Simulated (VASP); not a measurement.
# LuH3O3 (P6_3/m) in VASP: a series of runs

The runs below take LuH3O3 through single point, with r2SCAN.

Program: VASP 6.6.1. These are calculated values, not measurements. Logs are shortened: lines on timing, memory, paths and dates and some standing lists are left out, and cuts for length are marked.

## (1) The cell of the first run

Symmetry: P6_3/m, No. 176, hexagonal system. The conventional cell has a = 6.226 Å, b = 6.226 Å, c = 3.463 Å, α = 90.00°, β = 90.00°, γ = 120.00°. Lu (site symmetry -6) has 9 O at 2.36 to 2.43 Å and 12 H at 2.72 to 3.13 Å within 3.2 Å. H (site symmetry m) has 1 O at 0.97 Å within 1.3 Å. Within 1.3 Å of O (site symmetry m) lie 1 H at 0.97 Å.

## (2) Single point, r2SCAN

The input, POSCAR:

```
LuH3O3
1.0
    6.2256260000      0.0000000000      0.0000000000
   -3.1128130000      5.3915500000      0.0000000000
    0.0000000000      0.0000000000      3.4634080000
Lu H O
2 6 6
Direct
    0.6666666667      0.3333333333      0.7500000000
    0.3333333333      0.6666666667      0.2500000000
    0.8611750000      0.7229140000      0.2500000000
    0.2770860000      0.1382610000      0.2500000000
    0.1382610000      0.8611750000      0.7500000000
    0.8617390000      0.1388250000      0.2500000000
    0.7229140000      0.8617390000      0.7500000000
    0.1388250000      0.2770860000      0.7500000000
    0.9150920000      0.6010450000      0.2500000000
    0.3989550000      0.3140470000      0.2500000000
    0.3140470000      0.9150920000      0.7500000000
    0.6859530000      0.0849080000      0.2500000000
    0.6010450000      0.6859530000      0.7500000000
    0.0849080000      0.3989550000      0.7500000000
```

The input, INCAR.step1:

```
PREC = Accurate
ENCUT = 520
ISMEAR = 0
SIGMA = 0.01
LREAL = F
LASPH = T
NELM = 60
NBANDS = 59
GGA = PE
ALGO = Normal
EDIFF = 1E-4
LWAVE = T
LCHARG = F
```

The input, INCAR.step2:

```
PREC = Accurate
ENCUT = 520
EDIFF = 1E-6
ISMEAR = 0
SIGMA = 0.01
LREAL = F
LASPH = T
NELM = 60
ALGO = Normal
ISIF = 2
LWAVE = F
LCHARG = T
METAGGA = R2SCAN
LMIXTAU = T
LELF = T
LVHAR = T
NBANDS = 59
ISTART = 1
```

The input, KPOINTS:

```
regular mesh
0
Gamma
  3 3 5
```

Potentials or basis: VASP PAW PBE potentials, release 64 (Lu, H, O).

The run is started by

```
$ cat potpaw_PBE.64/Lu/POTCAR potpaw_PBE.64/H/POTCAR potpaw_PBE.64/O/POTCAR > POTCAR
$ cp INCAR.step1 INCAR
$ mpirun -np 1 vasp_std > vasp.out
$ cp INCAR.step2 INCAR
$ mpirun -np 1 vasp_std > vasp.out
```

OUTCAR:

```text
PREC = Accurate
   ENCUT = 520
   EDIFF = 1E-6
   ISMEAR = 0
   LREAL = F
   LASPH = T
   NELM = 60
   ISIF = 2
   METAGGA = R2SCAN
   ISTART = 1

 ion  position               nearest neighbor table
   1  0.667  0.333  0.750-   9 2.36   9 2.36  12 2.36  12 2.36  10 2.36  10 2.36  11 2.43  13 2.43
                            14 2.43
   2  0.333  0.667  0.250-  14 2.36  14 2.36  11 2.36  11 2.36  13 2.36  13 2.36  12 2.43  10 2.43
                             9 2.43
   3  0.861  0.723  0.250-   9 0.97
   4  0.277  0.138  0.250-  10 0.97
   5  0.138  0.861  0.750-  11 0.97
   6  0.862  0.139  0.250-  12 0.97
   7  0.723  0.862  0.750-  13 0.97
   8  0.139  0.277  0.750-  14 0.97
   9  0.915  0.601  0.250-   3 0.97   1 2.36   1 2.36   2 2.43
  10  0.399  0.314  0.250-   4 0.97   1 2.36   1 2.36   2 2.43
  11  0.314  0.915  0.750-   5 0.97   2 2.36   2 2.36   1 2.43
  12  0.686  0.085  0.250-   6 0.97   1 2.36   1 2.36   2 2.43
  13  0.601  0.686  0.750-   7 0.97   2 2.36   2 2.36   1 2.43
  14  0.085  0.399  0.750-   8 0.97   2 2.36   2 2.36   1 2.43

  LATTYP: Found a hexagonal cell.
 ALAT       =     6.2256260000
 C/A-ratio  =     0.5563148188

  Lattice vectors:

 A1 = (   6.2256260000,   0.0000000000,   0.0000000000)
 A2 = (  -3.1128130000,   5.3915500000,   0.0000000000)
 A3 = (   0.0000000000,   0.0000000000,   3.4634080000)

Analysis of symmetry for initial positions (statically):
=====================================================================
 Subroutine PRICEL returns:
 Original cell was already a primitive cell.

 Routine SETGRP: Setting up the symmetry group for a
 hexagonal supercell.

 Subroutine GETGRP returns: Found 12 space group operations
 (whereof  6 operations were pure point group operations)
 out of a pool of 24 trial point group operations.

The static configuration has the point symmetry S_6 .
 The point group associated with its full space group is C_6h.

Analysis of symmetry for dynamics (positions and initial velocities):
=====================================================================
 Subroutine PRICEL returns:
 Original cell was already a primitive cell.

 Routine SETGRP: Setting up the symmetry group for a
 hexagonal supercell.

 Subroutine GETGRP returns: Found 12 space group operations
 (whereof  6 operations were pure point group operations)
 out of a pool of 24 trial point group operations.

The dynamic configuration has the point symmetry S_6 .
 The point group associated with its full space group is C_6h.

 Subroutine INISYM returns: Found 12 space group operations
 (whereof  6 operations are pure point group operations),
 and found     1 'primitive' translations

----------------------------------------------------------------------------------------

                                     Primitive cell

  volume of cell :     116.2520

  direct lattice vectors                    reciprocal lattice vectors
     6.225626000  0.000000000  0.000000000     0.160626417  0.092737710  0.000000000
    -3.112813000  5.391550000  0.000000000     0.000000000  0.185475420  0.000000000
     0.000000000  0.000000000  3.463408000     0.000000000  0.000000000  0.288732947

  length of vectors
     6.225626000  6.225625766  3.463408000     0.185475413  0.185475420  0.288732947

  position of ions in fractional coordinates (direct lattice)
     0.666666667  0.333333333  0.750000000
     0.333333333  0.666666667  0.250000000
     0.861175000  0.722914000  0.250000000
     0.277086000  0.138261000  0.250000000
     0.138261000  0.861175000  0.750000000
     0.861739000  0.138825000  0.250000000
     0.722914000  0.861739000  0.750000000
     0.138825000  0.277086000  0.750000000
     0.915092000  0.601045000  0.250000000
     0.398955000  0.314047000  0.250000000
     0.314047000  0.915092000  0.750000000
     0.685953000  0.084908000  0.250000000
     0.601045000  0.685953000  0.750000000
     0.084908000  0.398955000  0.750000000

  ion indices of the primitive-cell ions
   primitive index   ion index
                 1           1
                 2           2
                 3           3
                 4           4
                 5           5
                 6           6
                 7           7
                 8           8
                 9           9
                10          10
                11          11
                12          12
                13          13
                14          14

----------------------------------------------------------------------------------------

 KPOINTS: regular mesh

Automatic generation of k-mesh.
 Grid dimensions read from file:
 generate k-points for:    3    3    5

 Generating k-lattice:

  Cartesian coordinates                     Fractional coordinates (reciprocal lattice)
     0.053542139  0.030912570  0.000000000     0.333333333  0.000000000  0.000000000
     0.000000000  0.061825140  0.000000000     0.000000000  0.333333333  0.000000000
     0.000000000  0.000000000  0.057746589     0.000000000  0.000000000  0.200000000

  Length of vectors
     0.061825138  0.061825140  0.057746589

  Shift w.r.t. Gamma in fractional coordinates (k-lattice)
     0.000000000  0.000000000  0.000000000

 Subroutine IBZKPT returns following result:
 ===========================================

 Found      9 irreducible k-points:

 Following reciprocal coordinates:
            Coordinates               Weight
  0.000000  0.000000  0.000000      1.000000
  0.333333 -0.000000  0.000000      6.000000
  0.333333  0.333333  0.000000      2.000000
  0.000000  0.000000  0.200000      2.000000
  0.333333 -0.000000  0.200000     12.000000
  0.333333  0.333333  0.200000      4.000000
  0.000000  0.000000  0.400000      2.000000
  0.333333 -0.000000  0.400000     12.000000
  0.333333  0.333333  0.400000      4.000000
   k-points           NKPTS =      9   k-points in BZ     NKDIM =      9   number of bands    NBANDS=     59
   number of dos      NEDOS =    301   number of ions     NIONS =     14
   total plane-waves  NPLWV =  64512
   dimension x,y,z NGX =    48 NGY =   48 NGZ =   28
   dimension x,y,z NGXF=    96 NGYF=   96 NGZF=   56
   ions per type =               2   6   6
   NGX,Y,Z   is equivalent  to a cutoff of  12.82, 12.82, 13.44 a.u.
   NGXF,Y,Z  is equivalent  to a cutoff of  25.64, 25.64, 26.88 a.u.
 SYSTEM =  unknown system
   PREC   = accura    normal or accurate (medium, high low for compatibility)
   ISTART =      1    job   : 0-new  1-cont  2-samecut
   ICHARG =      0    charge: 1-file 2-atom 10-const
   ISPIN  =      1    spin polarized calculation?
   LNONCOLLINEAR =      F non collinear calculations
   LSORBIT =      F    spin-orbit coupling
   LASPH  =      T    aspherical Exc in radial PAW
   ENCUT  =  520.0 eV  38.22 Ry    6.18 a.u.  11.58 11.58  6.44*2*pi/ulx,y,z
   NELM   =     60;   NELMIN=  2; NELMDL=  0     # of ELM steps
   EDIFF  = 0.1E-05   stopping-criterion for ELM
   LREAL  =      F    real-space projection
   EDIFFG = 0.1E-04   stopping-criterion for IOM
   NSW    =      0    number of steps for IOM
   IBRION =     -1    ionic relax: 0-MD 1-quasi-New 2-CG
   NFREE  =      0    steps in history (QN), initial steepest desc. (CG)
   ISIF   =      2    stress and relaxation
   ISYM   =      2    0-nonsym 1-usesym 2-fastsym
   POTIM  = 0.5000    time-step for ionic-motion
   TEBEG  =    0.0;   TEEND  =   0.0 temperature during run
   PSTRESS=    0.0 pullay stress
   NELECT =      92.0000    total number of electrons
   NUPDOWN=      -1.0000    fix difference up-down
   EMIN   =  10.00;   EMAX   =-10.00  energy-range for DOS
   EFERMI =   0.00;   METHOD = LEGACY
   ISMEAR =     0;   SIGMA  =   0.01  broadening in eV -4-tet -1-fermi 0-gaus
   EFERMI_NEDOS =   21; number of points for ismear=-14 and -15
   IALGO  =     38    algorithm
   IMIX   =      4    mixing-type and parameters
     AMIX     =   0.40;   BMIX     =  1.00
     AMIX_MAG =   1.60;   BMIX_MAG =  1.00
  volume/ion in A,a.u.               =       8.30        56.04
  Fermi-wavevector in a.u.,A,eV,Ry     =   1.514272  2.861560 31.198442  2.293021
  Thomas-Fermi vector in A             =   2.623952
   LORBIT       =      0    0 simple, 1 ext, 2 COOP (PROOUT), +10 PAW based schemes
   METAGGA = R2SCAN    functional components
   LHFCALC =     F    Hartree Fock is set to
   AEXX    =    0.0000 exact exchange contribution
   IVDW    =     0    specifies the selected vdW correction
   LEPSILON=     F    determine dielectric tensor
   LRPA    =     F    only Hartree local field effects (RPA)
 non-spin polarized calculation
 Gauss-broadening in eV      SIGMA  =   0.01
  energy-cutoff  :      520.00
  volume of cell :      116.25
 maximum number of plane-waves:      3146
 NGX is ok and might be reduce to    48
   NGX = 23   NGY = 23   NGZ = 13

 number of electron      91.9999951 magnetization

 Free energy of the ion-electron system (eV)
  ---------------------------------------------------
  ext. energy  EPLUGINS =         0.00000000
  ---------------------------------------------------
  free energy    TOTEN  =      -161.63298187 eV

  energy without entropy =     -161.63298187  energy(sigma->0) =     -161.63298187

 E-fermi :   0.4837     XC(G=0): -11.5122

 val. band max:        0.4119627756   @ k =   0.0000   0.0000   0.0000
 cond. band min:       4.5494031535   @ k =   0.0000   0.0000   0.0000
 fundamental gap:      4.1374403779
 Fermi energy:         0.4837393435

 k-point     1 :       0.0000    0.0000    0.0000
  band No.  band energies     occupation
      1     -54.2262      2.00000
      2     -54.2209      2.00000
      3     -24.5117      2.00000
      4     -24.5117      2.00000
      5     -24.3393      2.00000
      6     -24.3392      2.00000
[... 50 lines left out ...]
     57      10.5866      0.00000
     58      10.9378      0.00000

 k-point     2 :       0.3333   -0.0000    0.0000
  band No.  band energies     occupation
      1     -54.2251      2.00000
      2     -54.2221      2.00000
      3     -24.5425      2.00000
      4     -24.5051      2.00000
      5     -24.3603      2.00000
      6     -24.3095      2.00000
[... 50 lines left out ...]
     57      10.6436      0.00000
     58      10.6757      0.00000

 k-point     3 :       0.3333    0.3333    0.0000
  band No.  band energies     occupation
      1     -54.2236      2.00000
      2     -54.2236      2.00000
      3     -24.5732      2.00000
      4     -24.4340      2.00000
      5     -24.4340      2.00000
      6     -24.2837      2.00000
[... 300 lines left out ...]
      2     -54.2130      2.00000
      3     -24.5888      2.00000
      4     -24.5858      2.00000
      5     -24.3547      2.00000
      6     -24.3205      2.00000
[... 50 lines left out ...]
     57      10.5186      0.00000
     58      10.6886      0.00000

 k-point     9 :       0.3333    0.3333    0.4000
  band No.  band energies     occupation
      1     -54.2135      2.00000
      2     -54.2135      2.00000
      3     -24.5966      2.00000
      4     -24.5966      2.00000
      5     -24.3669      2.00000
      6     -24.2857      2.00000
[... 50 lines left out ...]
     57      10.3678      0.00000
     58      10.8903      0.00000
 [bands above 58 left out]

------------------------ aborting loop because EDIFF is reached ----------------------------------------

  FORCE on cell =-STRESS in cart. coord.  units (eV):
  Direction    XX          YY          ZZ          XY          YZ          ZX
  --------------------------------------------------------------------------------------
  -------------------------------------------------------------------------------------
  Total       -1.1754156     -1.1754155     -0.6955536      0.0000021      0.0000000      0.0000000
  in kB      -16.1995036    -16.1995020     -9.5860763      0.0000283      0.0000000      0.0000000
  external PRESSURE =     -13.9950273 kB  Pullay stress =       0.0000000 kB

 VOLUME and BASIS-vectors are now :
 -----------------------------------------------------------------------------
  energy-cutoff  :      520.00
  volume of cell :      116.25
      direct lattice vectors                 reciprocal lattice vectors
     6.225626000  0.000000000  0.000000000     0.160626417  0.092737710  0.000000000
    -3.112813000  5.391550000  0.000000000     0.000000000  0.185475420  0.000000000
     0.000000000  0.000000000  3.463408000     0.000000000  0.000000000  0.288732947

 POSITION                                       TOTAL-FORCE (eV/Angst)
 -----------------------------------------------------------------------------------
      3.11281      1.79718      2.59756         0.000000     -0.000000     -0.000000
     -0.00000      3.59437      0.86585         0.000000      0.000000     -0.000000
      3.11106      3.89763      0.86585         0.178106     -0.178307     -0.000000
      1.29465      0.74544      0.86585         0.065365      0.243398     -0.000000
     -1.81992      4.64307      2.59756         0.243472      0.065091     -0.000000
      4.93273      0.74848      0.86585        -0.243472     -0.065091     -0.000000
      1.81816      4.64611      2.59756        -0.065365     -0.243398     -0.000000
      0.00176      1.49392      2.59756        -0.178106      0.178307      0.000000
      3.82608      3.24056      0.86585        -0.248564      0.260514     -0.000000
      1.50618      1.69320      0.86585        -0.101330     -0.345520     -0.000000
     -0.89337      4.93376      2.59756        -0.349894     -0.085006     -0.000000
      4.00618      0.45779      0.86585         0.349894      0.085006     -0.000000
      1.60664      3.69835      2.59756         0.101330      0.345520      0.000000
     -0.71327      2.15099      2.59756         0.248564     -0.260514      0.000000
 -----------------------------------------------------------------------------------
    total drift:                                0.000000     -0.000000     -0.000000

  FREE ENERGIE OF THE ION-ELECTRON SYSTEM (eV)
  ---------------------------------------------------
  free  energy   TOTEN  =      -161.6329818652 eV

  energy  without entropy=     -161.6329818652  energy(sigma->0) =     -161.63298187
```

It took 5.4 min on 1 thread of Intel Xeon Platinum 8259CL at 2.50GHz (Skylake/Cascade Lake), shared host; peak memory 0.29 GiB.

What came out:

| Quantity | Value |
| --- | --- |
| Free energy | -161.6330 eV |
| Pressure | -1.4 GPa |
| Largest force | 0.360 eV/Å |
| Band gap on the k mesh | 4.14 eV |

Forces in eV/Å, atoms in the order of the input:
```
Lu   0.000  0.000  0.000
Lu   0.000  0.000  0.000
H    0.178 -0.178  0.000
H    0.065  0.243  0.000
H    0.243  0.065  0.000
H   -0.243 -0.065  0.000
H   -0.065 -0.243  0.000
H   -0.178  0.178  0.000
O   -0.249  0.261  0.000
O   -0.101 -0.346  0.000
O   -0.350 -0.085  0.000
O    0.350  0.085  0.000
O    0.101  0.346  0.000
O    0.249 -0.261  0.000
```

Stress tensor (GPa, compression positive):
```
-1.62  0.00  0.00
 0.00 -1.62  0.00
 0.00  0.00 -0.96
```

Levels at points of the mesh, in eV from the valence-band top:
| k point | band 43 | band 44 | band 45 | band 46 | band 47 | band 48 | band 49 | band 50 |
| --- | --- | --- | --- | --- | --- | --- | --- | --- |
| (0.00, 0.00, 0.00) | -0.94 | -0.66 | -0.66 | 0.00 | 4.14 | 6.48 | 7.25 | 7.25 |

Caveat: the PAW data sets were made with another functional, which shifts forces and pressure a little; spin-orbit coupling is left out, which moves the levels of the heavy elements.

## (3) Single point, r2SCAN

POSCAR is that of step 2.

The input, INCAR.step1:

```
SYSTEM = LuH3O3
PREC = Accurate
ENCUT = 520
ISMEAR = 0
SIGMA = 0.01
LREAL = .False.
LASPH = .True.
NELM = 60
NBANDS = 59
GGA = PE
ALGO = Normal
EDIFF = 1E-4
LWAVE = .True.
LCHARG = .False.
```

The input, INCAR.step2:

```
SYSTEM = LuH3O3
PREC = Accurate
ENCUT = 520
EDIFF = 1E-6
ISMEAR = 0
SIGMA = 0.01
LREAL = .False.
LASPH = .True.
NELM = 60
ALGO = Normal
ISIF = 2
LWAVE = .False.
LCHARG = .True.
METAGGA = R2SCAN
LMIXTAU = .True.
LELF = .True.
LVHAR = .True.
NBANDS = 59
ISTART = 1
```

The input, KPOINTS:

```
regular mesh
0
Gamma
  3 3 5
  0 0 0
```

Potentials or basis: VASP PAW PBE potentials, release 64 (Lu, H, O).

The run is started by

```
$ cat potpaw_PBE.64/Lu/POTCAR potpaw_PBE.64/H/POTCAR potpaw_PBE.64/O/POTCAR > POTCAR
$ cp INCAR.step1 INCAR
$ mpirun -np 1 vasp_std > vasp.out
$ cp INCAR.step2 INCAR
$ mpirun -np 1 vasp_std > vasp.out
```

Run time: 5.1 min. Hardware: 1 thread of Intel Xeon Platinum 8259CL at 2.50GHz (Skylake/Cascade Lake), shared host; peak memory 0.29 GiB.

It converged, with:

| Item | Value |
| --- | --- |
| Free energy | -161.6330 eV |
| Pressure | -1.4 GPa |
| Largest force | 0.360 eV/Å |
| Band gap on the k mesh | 4.14 eV |

Forces in eV/Å, atoms in the order of the input:
```
Lu   0.000  0.000  0.000
Lu   0.000  0.000  0.000
H    0.178 -0.178  0.000
H    0.065  0.243  0.000
H    0.243  0.065  0.000
H   -0.243 -0.065  0.000
H   -0.065 -0.243  0.000
H   -0.178  0.178  0.000
O   -0.249  0.261  0.000
O   -0.101 -0.346  0.000
O   -0.350 -0.085  0.000
O    0.350  0.085  0.000
O    0.101  0.346  0.000
O    0.249 -0.261  0.000
```

Stress tensor (GPa, compression positive):
```
-1.62  0.00  0.00
 0.00 -1.62  0.00
 0.00  0.00 -0.96
```

Levels at points of the mesh, in eV from the valence-band top:
| k point | band 42 | band 43 | band 44 | band 45 | band 46 | band 47 | band 48 | band 49 | band 50 | band 51 |
| --- | --- | --- | --- | --- | --- | --- | --- | --- | --- | --- |
| (0.00, 0.00, 0.00) | -0.94 | -0.94 | -0.66 | -0.66 | 0.00 | 4.14 | 6.48 | 7.25 | 7.25 | 7.87 |

Caveat: the PAW data sets were made with another functional, which shifts forces and pressure a little; spin-orbit coupling is left out, which moves the levels of the heavy elements.
